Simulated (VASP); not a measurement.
# LiBr (Fm-3m) in VASP: relaxation of cell and atoms with PBEsol

Aim: the relaxation of cell and atoms of LiBr with PBEsol.

Everything below comes from runs of VASP 6.6.1. Logs are shortened: lines on timing, memory, paths and dates and some standing lists are left out, and cuts for length are marked.

### 1 The cell of the first run

It takes space group Fm-3m (No. 225, cubic). Conventional cell: a = 5.501 Å, b = 5.501 Å, c = 5.501 Å, α = 90.00°, β = 90.00°, γ = 90.00°. Within 3.6 Å of Li (site symmetry m-3m) lie 6 Br at 2.75 Å. Within 3.6 Å of Br (site symmetry m-3m) lie 6 Li at 2.75 Å.

### 2 Relaxation of cell and atoms, PBEsol

File INCAR:

```
SYSTEM = LiBr
  PREC = Accurate
  ENCUT = 750
  EDIFF = 1E-7
  ISMEAR = -1
  SIGMA = 0.1
  LREAL = .FALSE.
  LASPH = .TRUE.
  NELM = 120
  ALGO = Normal
  ISIF = 3
  LWAVE = .FALSE.
  LCHARG = .FALSE.
  GGA = PS
  IBRION = 2
  NSW = 100
  EDIFFG = -0.002
  GGA_COMPAT = .FALSE.
  NELMIN = 4
```

File KPOINTS:

```
Automatic mesh
0
G
  16 16 16
  0 0 0
```

File POSCAR:

```
LiBr
1.0
    0.0000000000      2.7506500000      2.7506500000
    2.7506500000      0.0000000000      2.7506500000
    2.7506500000      2.7506500000      0.0000000000
Li Br
1 1
Direct
    0.0000000000      0.0000000000      0.0000000000
    0.5000000000      0.5000000000      0.5000000000
```

Potentials or basis: VASP PAW PBE potentials, release 64 (Li_sv, Br).

Run with:

```console
$ cat potpaw_PBE.64/Li_sv/POTCAR potpaw_PBE.64/Br/POTCAR > POTCAR
$ mpirun -np 1 vasp_std > vasp.out
```

OUTCAR:

```text
SYSTEM = LiBr
   PREC = Accurate
   ENCUT = 750
   EDIFF = 1E-7
   ISMEAR = -1
   LREAL = .FALSE.
   LASPH = .TRUE.
   NELM = 120
   ISIF = 3
   GGA = PS
   IBRION = 2
   NSW = 100
   EDIFFG = -0.002
   NELMIN = 4

 ion  position               nearest neighbor table
   1  0.000  0.000  0.000-
   2  0.500  0.500  0.500-

  LATTYP: Found a face centered cubic cell.
 ALAT       =     5.5013000000

  Lattice vectors:

 A1 = (   0.0000000000,   2.7506500000,   2.7506500000)
 A2 = (   2.7506500000,   0.0000000000,   2.7506500000)
 A3 = (   2.7506500000,   2.7506500000,   0.0000000000)

Analysis of symmetry for initial positions (statically):
=====================================================================
 Subroutine PRICEL returns:
 Original cell was already a primitive cell.

 Routine SETGRP: Setting up the symmetry group for a
 face centered cubic supercell.

 Subroutine GETGRP returns: Found 48 space group operations
 (whereof 48 operations were pure point group operations)
 out of a pool of 48 trial point group operations.

The static configuration has the point symmetry O_h .

Analysis of symmetry for dynamics (positions and initial velocities):
=====================================================================
 Subroutine PRICEL returns:
 Original cell was already a primitive cell.

 Routine SETGRP: Setting up the symmetry group for a
 face centered cubic supercell.

 Subroutine GETGRP returns: Found 48 space group operations
 (whereof 48 operations were pure point group operations)
 out of a pool of 48 trial point group operations.

The dynamic configuration has the point symmetry O_h .

 Subroutine INISYM returns: Found 48 space group operations
 (whereof 48 operations are pure point group operations),
 and found     1 'primitive' translations

----------------------------------------------------------------------------------------

                                     Primitive cell

  volume of cell :      41.6233

  direct lattice vectors                    reciprocal lattice vectors
     0.000000000  2.750650000  2.750650000    -0.181775217  0.181775217  0.181775217
     2.750650000  0.000000000  2.750650000     0.181775217 -0.181775217  0.181775217
     2.750650000  2.750650000  0.000000000     0.181775217  0.181775217 -0.181775217

  length of vectors
     3.890006535  3.890006535  3.890006535     0.314843911  0.314843911  0.314843911
[... 96 lines left out ...]
   ISMEAR =    -1;   SIGMA  =   0.10  broadening in eV -4-tet -1-fermi 0-gaus
   EFERMI_NEDOS =   21; number of points for ismear=-14 and -15
   IALGO  =     38    algorithm
   IMIX   =      4    mixing-type and parameters
     AMIX     =   0.40;   BMIX     =  1.00
     AMIX_MAG =   1.60;   BMIX_MAG =  1.00
  volume/ion in A,a.u.               =      20.81       140.44
  Fermi-wavevector in a.u.,A,eV,Ry     =   1.017723  1.923217 14.092366  1.035760
  Thomas-Fermi vector in A             =   2.151140
   LORBIT       =      0    0 simple, 1 ext, 2 COOP (PROOUT), +10 PAW based schemes
   GGA     = PS    functional components
   LHFCALC =     F    Hartree Fock is set to
   AEXX    =    0.0000 exact exchange contribution
   IVDW    =     0    specifies the selected vdW correction
   LEPSILON=     F    determine dielectric tensor
   LRPA    =     F    only Hartree local field effects (RPA)
 conjugate gradient relaxation of ions
 non-spin polarized calculation
  energy-cutoff  :      750.00
  volume of cell :       41.62
 maximum number of plane-waves:      1964
   NGX = 17   NGY = 17   NGZ = 17

--------------------------------------- Ionic step        1  -------------------------------------------

 number of electron      10.0000001 magnetization

 Free energy of the ion-electron system (eV)
  ---------------------------------------------------
  ext. energy  EPLUGINS =         0.00000000
  ---------------------------------------------------
  free energy    TOTEN  =        -6.92696733 eV

  energy without entropy =       -6.92696733  energy(sigma->0) =       -6.92696733

------------------------ aborting loop because EDIFF is reached ----------------------------------------

  FORCE on cell =-STRESS in cart. coord.  units (eV):
  Direction    XX          YY          ZZ          XY          YZ          ZX
  --------------------------------------------------------------------------------------
  -------------------------------------------------------------------------------------
  Total       -0.3411604     -0.3411604     -0.3411604      0.0000000      0.0000000     -0.0000000
  in kB      -13.1320699    -13.1320699    -13.1320699      0.0000000      0.0000000     -0.0000000
  external PRESSURE =     -13.1320699 kB  Pullay stress =       0.0000000 kB
[... 95 lines left out ...]
--------------------------------------- Ionic step        4  -------------------------------------------

 number of electron      10.0000001 magnetization

 Free energy of the ion-electron system (eV)
  ---------------------------------------------------
  ext. energy  EPLUGINS =         0.00000000
  ---------------------------------------------------
  free energy    TOTEN  =        -6.93572186 eV

  energy without entropy =       -6.93572186  energy(sigma->0) =       -6.93572186

 E-fermi :   2.8850     XC(G=0):  -8.7967

 val. band max:        0.6017887321   @ k =  -0.0625   0.0625   0.0000
 cond. band min:       5.5862352333   @ k =   0.0000   0.0000   0.0000
 fundamental gap:      4.9844465012
 Fermi energy:         2.8850222889

 k-point     1 :       0.0000    0.0000    0.0000
  band No.  band energies     occupation
      1     -43.0053      2.00000
      2     -13.0412      2.00000
      3       0.5963      2.00000
      4       0.5963      2.00000
      5       0.5963      2.00000
      6       5.5862      0.00000
      7      11.0206      0.00000
      8      11.0206      0.00000
      9      11.0206      0.00000
[... 265 lines left out ...]
 k-point    24 :      -0.0625    0.0625    0.0000
  band No.  band energies     occupation
      1     -43.0051      2.00000
      2     -12.9925      2.00000
      3       0.1854      2.00000
      4       0.4783      2.00000
      5       0.6018      2.00000
      6       5.9973      0.00000
      7      10.4106      0.00000
      8      10.9601      0.00000
      9      11.1703      0.00000

 [... further k-points ...]

------------------------ aborting loop because EDIFF is reached ----------------------------------------

  FORCE on cell =-STRESS in cart. coord.  units (eV):
  Direction    XX          YY          ZZ          XY          YZ          ZX
  --------------------------------------------------------------------------------------
  -------------------------------------------------------------------------------------
  Total        0.0005883      0.0005883      0.0005883      0.0000000      0.0000000     -0.0000000
  in kB        0.0238162      0.0238162      0.0238162      0.0000000      0.0000000     -0.0000000
  external PRESSURE =       0.0238162 kB  Pullay stress =       0.0000000 kB
[... 17 lines left out ...]
  FREE ENERGIE OF THE ION-ELECTRON SYSTEM (eV)
  ---------------------------------------------------
  free  energy   TOTEN  =        -6.9357218621 eV

  energy  without entropy=       -6.9357218621  energy(sigma->0) =       -6.93572186

 reached required accuracy - stopping structural energy minimisation
```

OSZICAR:

```text
N       E                     dE             d eps       ncg     rms          rms(c)
DAV:   1     0.511525274010E+02    0.51153E+02   -0.49547E+03  2610   0.130E+03
DAV:   2    -0.445926396928E+01   -0.55612E+02   -0.53481E+02  3599   0.169E+02
DAV:   3    -0.689685168561E+01   -0.24376E+01   -0.24346E+01  3052   0.426E+01
[... 33 lines left out ...]
DAV:   2    -0.693573135835E+01    0.55128E-04   -0.12502E-04  3332   0.771E-02    0.196E-02
DAV:   3    -0.693572149179E+01    0.98666E-05   -0.39163E-05  2681   0.369E-02    0.910E-03
DAV:   4    -0.693572173557E+01   -0.24378E-06   -0.85479E-07  4015   0.807E-03    0.260E-03
DAV:   5    -0.693572189376E+01   -0.15819E-06   -0.70188E-08  1559   0.229E-03    0.556E-04
DAV:   6    -0.693572186212E+01    0.31637E-07   -0.78460E-09  1312   0.869E-04
   4 F= -.69357219E+01 E0= -.69357219E+01  d E =-.875453E-02
```

It took 6.9 min on 1 thread of Oxide Virtual Turin-like, shared host; peak memory 0.24 GiB.

Results:

| Quantity | Value |
| --- | --- |
| Free energy | -6.9357 eV |
| Relaxed volume | 19.79 Å³/atom |
| Relaxed cell | a = 3.825 Å, b = 3.825 Å, c = 3.825 Å, α = 60.00°, β = 60.00°, γ = 60.00° |
| Space group after relaxing (to 0.1 Å) | Fm-3m (No. 225) |
| Energy gained by relaxing | 4.4 meV/atom |
| Ionic steps | 4 |
| Pressure after relaxing | 0.0 GPa |
| Band gap on the k mesh | 4.98 eV (least direct gap 4.99 eV) |

Step by step:
```
step  energy change (eV)  largest force (eV/Å)  pressure (GPa)  volume (Å³)
   1              0.0000                0.0000           -1.31        41.62
   2             -0.0065                0.0000           -0.70        40.60
   3             -0.0087                0.0000           -0.03        39.63
   4             -0.0088                0.0000            0.00        39.58
```

Final structure:
```xyz
2
Lattice="0.0000 2.7048 2.7048 2.7048 0.0000 2.7048 2.7048 2.7048 0.0000" Properties=species:S:1:pos:R:3 pbc="T T T"
Li    5.4097    5.4097    5.4097
Br    2.7048    2.7048    2.7048
```

Levels at points of the mesh, in eV from the valence-band top:
```
           k point  band 3  band 4  band 5  band 6  band 7  band 8
(0.00, 0.00, 0.00)   -0.01   -0.01   -0.01    4.98   10.42   10.42
(0.50, 0.00, 0.00)   -3.15   -0.30   -0.30    5.48    8.03    8.03
(0.50, 0.50, 0.00)   -3.18   -1.26   -1.26    6.22    6.85   11.90
```

Caveat: the PAW data sets were made with another functional, which shifts forces and pressure a little.
